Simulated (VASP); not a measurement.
# In3SbAs2 (Imm2) in VASP: notebook

The runs below take In3SbAs2 through single point, with r2SCAN.

All numbers are computed with VASP 6.6.1; they aren't measurements. Logs are shortened: lines on timing, memory, paths and dates and some standing lists are left out, and cuts for length are marked.

## (1) The cell of the first run

Symmetry: Imm2, No. 44, orthorhombic system. The conventional cell has a = 4.427 Å, b = 13.281 Å, c = 6.252 Å, α = 90.00°, β = 90.00°, γ = 90.00°. Within 3.5 Å of As (site symmetry m) lie 4 In at 2.65 to 2.67 Å. In (site symmetry m) has 3 As at 2.65 to 2.67 Å and 1 Sb at 2.83 Å within 3.5 Å. In (site symmetry mm2) has 2 As at 2.65 Å and 2 Sb at 2.80 Å within 3.5 Å. Sb (site symmetry mm2) has 4 In at 2.80 to 2.83 Å within 3.7 Å.

## (2) Single point, r2SCAN

File POSCAR:

```
In3SbAs2
1.0
   -2.2137428630      6.6405998470      3.1259822716
    2.2137428630     -6.6405998470      3.1259822716
    2.2137428630      6.6405998470     -3.1259822716
As In Sb
2 3 1
Direct
    0.3324506013      0.0007186254      0.3317319759
    0.6689866495      0.0007186254      0.6682680241
    0.5645207638      0.7392722332      0.8252485307
    0.9140237025      0.7392722332      0.1747514693
    0.2720702195      0.7720702195      0.5000000000
   -0.0020519367     -0.0020519367      0.0000000000
```

File INCAR.step1:

```
SYSTEM = In3SbAs2
PREC     = Accurate       ! precision mode
ENCUT    = 520            ! plane-wave cutoff, eV
ISMEAR   = -1             ! smearing method
SIGMA    = 0.02           ! smearing width, eV
LREAL    = .False.        ! projectors in reciprocal space
LASPH    = .True.         ! aspherical terms in the spheres
NELM     = 100            ! most SCF steps
NBANDS   = 36             ! bands
GGA      = PE             ! functional
ALGO     = Normal         ! electronic algorithm
EDIFF    = 1E-4           ! SCF threshold, eV
LWAVE    = .True.         ! write WAVECAR
LCHARG   = .False.        ! write CHGCAR
```

File INCAR.step2:

```
SYSTEM = In3SbAs2
PREC     = Accurate       ! precision mode
ENCUT    = 520            ! plane-wave cutoff, eV
EDIFF    = 1E-6           ! SCF threshold, eV
ISMEAR   = -1             ! smearing method
SIGMA    = 0.02           ! smearing width, eV
LREAL    = .False.        ! projectors in reciprocal space
LASPH    = .True.         ! aspherical terms in the spheres
NELM     = 100            ! most SCF steps
ALGO     = Normal         ! electronic algorithm
ISIF     = 2              ! what is computed and relaxed
LWAVE    = .False.        ! write WAVECAR
LCHARG   = .False.        ! write CHGCAR
METAGGA  = R2SCAN         ! meta-GGA
LMIXTAU  = .True.       
NBANDS   = 36             ! bands
ISTART   = 1
```

File KPOINTS:

```
Automatic mesh
0
Gamma
  6 6 6
  0 0 0
```

Potentials or basis: VASP PAW PBE potentials, release 64 (As, In_d, Sb).

Launch:

```console
$ cat potpaw_PBE.64/As/POTCAR potpaw_PBE.64/In_d/POTCAR potpaw_PBE.64/Sb/POTCAR > POTCAR
$ cp INCAR.step1 INCAR
$ mpirun -np 1 vasp_std > vasp.out
$ cp INCAR.step2 INCAR
$ mpirun -np 1 vasp_std > vasp.out
```

OUTCAR:

```text
SYSTEM = In3SbAs2
   PREC = Accurate
   ENCUT = 520
   EDIFF = 1E-6
   ISMEAR = -1
   LREAL = .False.
   LASPH = .True.
   NELM = 100
   ISIF = 2
   METAGGA = R2SCAN
   ISTART = 1

 ion  position               nearest neighbor table
   1  0.332  0.001  0.332-   4 2.65   5 2.65   3 2.67   3 2.67
   2  0.669  0.001  0.668-   3 2.65   5 2.65   4 2.67   4 2.67
   3  0.565  0.739  0.825-   2 2.65   1 2.67   1 2.67   6 2.83
   4  0.914  0.739  0.175-   1 2.65   2 2.67   2 2.67   6 2.83
   5  0.272  0.772  0.500-   1 2.65   2 2.65   6 2.80   6 2.80
   6  0.998  0.998  0.000-   5 2.80   5 2.80   4 2.83   3 2.83

  LATTYP: Found a body centered orthorhombic cell.
 ALAT       =     4.4274857260
 B/A-ratio  =     1.4120801128
 C/A-ratio  =     2.9997159824

  Lattice vectors:

 A1 = (   2.2137428630,  -6.6405998470,  -3.1259822716)
 A2 = (  -2.2137428630,  -6.6405998470,   3.1259822716)
 A3 = (  -2.2137428630,   6.6405998470,  -3.1259822716)

Analysis of symmetry for initial positions (statically):
=====================================================================
 Subroutine PRICEL returns:
 Original cell was already a primitive cell.

 Routine SETGRP: Setting up the symmetry group for a
 body centered orthorhombic supercell.

 Subroutine GETGRP returns: Found  4 space group operations
 (whereof  4 operations were pure point group operations)
 out of a pool of  8 trial point group operations.

The static configuration has the point symmetry C_2v.

Analysis of symmetry for dynamics (positions and initial velocities):
=====================================================================
 Subroutine PRICEL returns:
 Original cell was already a primitive cell.

 Routine SETGRP: Setting up the symmetry group for a
 body centered orthorhombic supercell.

 Subroutine GETGRP returns: Found  4 space group operations
 (whereof  4 operations were pure point group operations)
 out of a pool of  8 trial point group operations.

The dynamic configuration has the point symmetry C_2v.

 Subroutine INISYM returns: Found  4 space group operations
 (whereof  4 operations are pure point group operations),
 and found     1 'primitive' translations

----------------------------------------------------------------------------------------

                                     Primitive cell

  volume of cell :     183.8150

  direct lattice vectors                    reciprocal lattice vectors
    -2.213742863  6.640599847  3.125982272     0.000000000  0.075294403  0.159949723
     2.213742863 -6.640599847  3.125982272     0.225861824  0.000000000  0.159949723
     2.213742863  6.640599847 -3.125982272     0.225861824  0.075294403  0.000000000

  length of vectors
     7.666158683  7.666158683  7.666158683     0.176785636  0.276762493  0.238081521

  position of ions in fractional coordinates (direct lattice)
     0.332450601  0.000718625  0.331731976
     0.668986649  0.000718625  0.668268024
     0.564520764  0.739272233  0.825248531
     0.914023703  0.739272233  0.174751469
     0.272070220  0.772070220  0.500000000
     0.997948063  0.997948063  0.000000000

  ion indices of the primitive-cell ions
   primitive index   ion index
                 1           1
                 2           2
                 3           3
                 4           4
                 5           5
                 6           6

----------------------------------------------------------------------------------------

 KPOINTS: Automatic mesh

Automatic generation of k-mesh.
 Grid dimensions read from file:
 generate k-points for:    6    6    6

 Generating k-lattice:

  Cartesian coordinates                     Fractional coordinates (reciprocal lattice)
     0.000000000  0.012549067  0.026658287     0.166666667  0.000000000 -0.000000000
     0.037643637  0.000000000  0.026658287     0.000000000  0.166666667 -0.000000000
     0.037643637  0.012549067  0.000000000    -0.000000000  0.000000000  0.166666667

  Length of vectors
     0.029464273  0.046127082  0.039680253

  Shift w.r.t. Gamma in fractional coordinates (k-lattice)
     0.000000000  0.000000000  0.000000000

 Subroutine IBZKPT returns following result:
 ===========================================

 Found     46 irreducible k-points:

 Following reciprocal coordinates:
            Coordinates               Weight
  0.000000  0.000000  0.000000      1.000000
  0.166667  0.000000 -0.000000      4.000000
  0.333333  0.000000 -0.000000      4.000000
  0.500000  0.000000 -0.000000      2.000000
 -0.000000  0.166667  0.000000      4.000000
  0.166667  0.166667  0.000000      8.000000
[... 16 lines left out ...]
 -0.166667  0.166667  0.166667      2.000000
  0.166667  0.333333  0.166667      4.000000
 [... further k-points ...]
   k-points           NKPTS =     46   k-points in BZ     NKDIM =     46   number of bands    NBANDS=     36
   number of dos      NEDOS =    301   number of ions     NIONS =      6
   total plane-waves  NPLWV = 216000
   dimension x,y,z NGX =    60 NGY =   60 NGZ =   60
   dimension x,y,z NGXF=   120 NGYF=  120 NGZF=  120
   ions per type =               2   3   1
   NGX,Y,Z   is equivalent  to a cutoff of  13.01, 13.01, 13.01 a.u.
   NGXF,Y,Z  is equivalent  to a cutoff of  26.02, 26.02, 26.02 a.u.
 SYSTEM =  In3SbAs2
   PREC   = accura    normal or accurate (medium, high low for compatibility)
   ISTART =      1    job   : 0-new  1-cont  2-samecut
   ICHARG =      0    charge: 1-file 2-atom 10-const
   ISPIN  =      1    spin polarized calculation?
   LNONCOLLINEAR =      F non collinear calculations
   LSORBIT =      F    spin-orbit coupling
   LASPH  =      T    aspherical Exc in radial PAW
   ENCUT  =  520.0 eV  38.22 Ry    6.18 a.u.  14.25 14.25 14.25*2*pi/ulx,y,z
   NELM   =    100;   NELMIN=  2; NELMDL=  0     # of ELM steps
   EDIFF  = 0.1E-05   stopping-criterion for ELM
   LREAL  =      F    real-space projection
   EDIFFG = 0.1E-04   stopping-criterion for IOM
   NSW    =      0    number of steps for IOM
   IBRION =     -1    ionic relax: 0-MD 1-quasi-New 2-CG
   NFREE  =      0    steps in history (QN), initial steepest desc. (CG)
   ISIF   =      2    stress and relaxation
   ISYM   =      2    0-nonsym 1-usesym 2-fastsym
   POTIM  = 0.5000    time-step for ionic-motion
   TEBEG  =    0.0;   TEEND  =   0.0 temperature during run
   PSTRESS=    0.0 pullay stress
   NELECT =      54.0000    total number of electrons
   NUPDOWN=      -1.0000    fix difference up-down
   EMIN   =  10.00;   EMAX   =-10.00  energy-range for DOS
   EFERMI =   0.00;   METHOD = LEGACY
   ISMEAR =    -1;   SIGMA  =   0.02  broadening in eV -4-tet -1-fermi 0-gaus
   EFERMI_NEDOS =   21; number of points for ismear=-14 and -15
   IALGO  =     38    algorithm
   IMIX   =      4    mixing-type and parameters
     AMIX     =   0.40;   BMIX     =  1.00
     AMIX_MAG =   1.60;   BMIX_MAG =  1.00
  volume/ion in A,a.u.               =      30.64       206.74
  Fermi-wavevector in a.u.,A,eV,Ry     =   1.088293  2.056575 16.114485  1.184381
  Thomas-Fermi vector in A             =   2.224471
   LORBIT       =      0    0 simple, 1 ext, 2 COOP (PROOUT), +10 PAW based schemes
   METAGGA = R2SCAN    functional components
   LHFCALC =     F    Hartree Fock is set to
   AEXX    =    0.0000 exact exchange contribution
   IVDW    =     0    specifies the selected vdW correction
   LEPSILON=     F    determine dielectric tensor
   LRPA    =     F    only Hartree local field effects (RPA)
 non-spin polarized calculation
  energy-cutoff  :      520.00
  volume of cell :      183.82
 maximum number of plane-waves:      4980
 NGX is ok and might be reduce to    60
   NGX = 29   NGY = 29   NGZ = 29

 number of electron      54.0000004 magnetization

 Free energy of the ion-electron system (eV)
  ---------------------------------------------------
  ext. energy  EPLUGINS =         0.00000000
  ---------------------------------------------------
  free energy    TOTEN  =      -124.79851665 eV

  energy without entropy =     -124.79817763  energy(sigma->0) =     -124.79834714

 E-fermi :   4.3219     XC(G=0):  -9.3744

 val. band max:        4.2957393237   @ k =   0.1667  -0.1667   0.1667
 cond. band min:       4.3266377672   @ k =   0.0000   0.0000   0.0000
 fundamental gap:      0.0308984436
 Fermi energy:         4.3219432895

 k-point     1 :       0.0000    0.0000    0.0000
  band No.  band energies     occupation
      1     -10.8158      2.00000
      2     -10.7672      2.00000
      3     -10.6853      2.00000
      4     -10.6820      2.00000
      5     -10.6710      2.00000
      6     -10.6353      2.00000
[... 28 lines left out ...]
     35       9.5916      0.00000
     36      10.9043      0.00000

 k-point     2 :       0.1667    0.0000   -0.0000
  band No.  band energies     occupation
      1     -10.8122      2.00000
      2     -10.7671      2.00000
      3     -10.6855      2.00000
      4     -10.6785      2.00000
      5     -10.6750      2.00000
      6     -10.6396      2.00000
[... 28 lines left out ...]
     35       9.0383      0.00000
     36      10.0943      0.00000

 k-point     3 :       0.3333    0.0000   -0.0000
  band No.  band energies     occupation
      1     -10.8008      2.00000
      2     -10.7707      2.00000
      3     -10.6979      2.00000
      4     -10.6715      2.00000
      5     -10.6699      2.00000
      6     -10.6493      2.00000
[... 28 lines left out ...]
     35       9.3196      0.00000
     36       9.3494      0.00000
[... 742 lines left out ...]
 k-point    23 :      -0.1667    0.1667    0.1667
  band No.  band energies     occupation
      1     -10.8248      2.00000
      2     -10.8012      2.00000
      3     -10.7020      2.00000
      4     -10.6668      2.00000
      5     -10.6518      2.00000
      6     -10.6374      2.00000
[... 28 lines left out ...]
     35       9.4139      0.00000
     36      10.5032      0.00000

 k-point    24 :       0.1667    0.3333    0.1667
  band No.  band energies     occupation
      1     -10.8148      2.00000
      2     -10.8060      2.00000
      3     -10.7112      2.00000
      4     -10.6617      2.00000
      5     -10.6517      2.00000
      6     -10.6423      2.00000
[... 28 lines left out ...]
     35       9.3678      0.00000
     36       9.9437      0.00000

 [... further k-points ...]

------------------------ aborting loop because EDIFF is reached ----------------------------------------

  FORCE on cell =-STRESS in cart. coord.  units (eV):
  Direction    XX          YY          ZZ          XY          YZ          ZX
  --------------------------------------------------------------------------------------
  -------------------------------------------------------------------------------------
  Total       -0.0079281     -0.0084520     -0.0079860      0.0000000      0.0000000      0.0000000
  in kB       -0.0691032     -0.0736699     -0.0696079      0.0000000      0.0000000      0.0000000
  external PRESSURE =      -0.0707936 kB  Pullay stress =       0.0000000 kB

 VOLUME and BASIS-vectors are now :
 -----------------------------------------------------------------------------
  energy-cutoff  :      520.00
  volume of cell :      183.82
      direct lattice vectors                 reciprocal lattice vectors
    -2.213742863  6.640599847  3.125982272     0.000000000  0.075294403  0.159949723
     2.213742863 -6.640599847  3.125982272     0.225861824  0.000000000  0.159949723
     2.213742863  6.640599847 -3.125982272     0.225861824  0.075294403  0.000000000

 POSITION                                       TOTAL-FORCE (eV/Angst)
 -----------------------------------------------------------------------------------
     -0.00000      4.40580      0.00449        -0.000000      0.000162     -0.000268
      0.00000      8.87540      0.00449         0.000000     -0.000162     -0.000268
      2.21374      4.31969      1.49592        -0.000000     -0.000970     -0.000831
     -0.00000      2.32091      4.62190        -0.000000      0.000970     -0.000831
      2.21374      0.00000      1.70097         0.000000     -0.000000      0.001591
      0.00000      0.00000      6.23914        -0.000000      0.000000      0.000607
 -----------------------------------------------------------------------------------
    total drift:                                0.000053      0.000147     -0.001015

  FREE ENERGIE OF THE ION-ELECTRON SYSTEM (eV)
  ---------------------------------------------------
  free  energy   TOTEN  =      -124.7985166536 eV

  energy  without entropy=     -124.7981776345  energy(sigma->0) =     -124.79834714
```

It took 30 min on 1 thread of Intel Xeon 6975P-C (Granite Rapids), shared host; peak memory 0.72 GiB.

What came out:

* Free energy: -124.7985 eV
* Pressure: 0.0 GPa
* Band gap on the k mesh: 0.03 eV (least direct gap 0.10 eV)

Caveat: semilocal functionals underestimate gaps, and a narrow one can read as zero; the PAW data sets were made with another functional, which shifts forces and pressure a little; spin-orbit coupling is left out, which moves the levels of the heavy elements. A k mesh can miss the band edges.

## (3) Single point, r2SCAN (31.55 Å³/atom)

This run uses another cell than the first one, of 31.55 Å³/atom.

POSCAR, as its differences from that of step 2:

```diff
@@ -2,5 +2,5 @@
 1.0
-   -2.2137428630      6.6405998470      3.1259822716
-    2.2137428630     -6.6405998470      3.1259822716
-    2.2137428630      6.6405998470     -3.1259822716
+   -2.2356625347      6.7063526366      3.1569346041
+    2.2356625347     -6.7063526366      3.1569346041
+    2.2356625347      6.7063526366     -3.1569346041
 As In Sb
```

File INCAR.step1:

```
SYSTEM = In3SbAs2
PREC = Accurate
ENCUT = 520
ISMEAR = -1
SIGMA = 0.02
LREAL = .False.
LASPH = .True.
NELM = 80
NBANDS = 36
GGA = PE
ALGO = Normal
EDIFF = 1E-4
LWAVE = .True.
LCHARG = .False.
```

File INCAR.step2:

```
SYSTEM = In3SbAs2
PREC = Accurate
ENCUT = 520
EDIFF = 1E-7
ISMEAR = -1
SIGMA = 0.02
LREAL = .False.
LASPH = .True.
NELM = 80
ALGO = Normal
ISIF = 2
LWAVE = .False.
LCHARG = .True.
METAGGA = R2SCAN
LMIXTAU = .True.
LELF = .True.
LVHAR = .True.
NBANDS = 36
ISTART = 1
```

File KPOINTS:

```
regular mesh
0
Gamma
  6 6 6
  0 0 0
```

Potentials or basis: VASP PAW PBE potentials, release 64 (As, In_d, Sb).

Launch:

```console
$ cat potpaw_PBE.64/As/POTCAR potpaw_PBE.64/In_d/POTCAR potpaw_PBE.64/Sb/POTCAR > POTCAR
$ cp INCAR.step1 INCAR
$ mpirun -np 1 vasp_std > vasp.out
$ cp INCAR.step2 INCAR
$ mpirun -np 1 vasp_std > vasp.out
```

Wall time 28 min (1 thread of Intel Xeon 6975P-C (Granite Rapids), shared host); peak memory 0.73 GiB.

It converged, with:

```
Free energy            : -124.7742 eV
Pressure               : -1.5 GPa
Largest force          : 0.023 eV/Å
Band gap on the k mesh : 0.03 eV (least direct gap 0.12 eV)
```

Forces in eV/Å, atoms in the order of the input:
```
As   0.000 -0.002 -0.013
As   0.000  0.002 -0.013
In   0.000 -0.001  0.010
In   0.000  0.001  0.010
In   0.000  0.000 -0.017
Sb   0.000  0.000  0.023
```

Levels at points of the mesh, in eV from the valence-band top:
```csv
k point,band 25,band 26,band 27,band 28,band 29,band 30
"(0.00, 0.00, 0.00)",-0.25,-0.10,-0.09,0.03,2.03,2.65
"(0.50, 0.00, 0.00)",-1.43,-0.99,-0.64,0.86,2.15,2.51
"(0.00, 0.50, 0.00)",-1.93,-1.01,-1.00,0.90,3.20,3.24
"(0.50, 0.50, 0.00)",-2.22,-1.81,-1.53,1.73,1.95,3.05
"(0.50, 0.50, 0.50)",-1.64,-0.79,-0.15,1.55,1.87,1.91
```

Caveat: semilocal functionals underestimate gaps, and a narrow one can read as zero; the PAW data sets were made with another functional, which shifts forces and pressure a little; spin-orbit coupling is left out, which moves the levels of the heavy elements. A k mesh can miss the band edges.
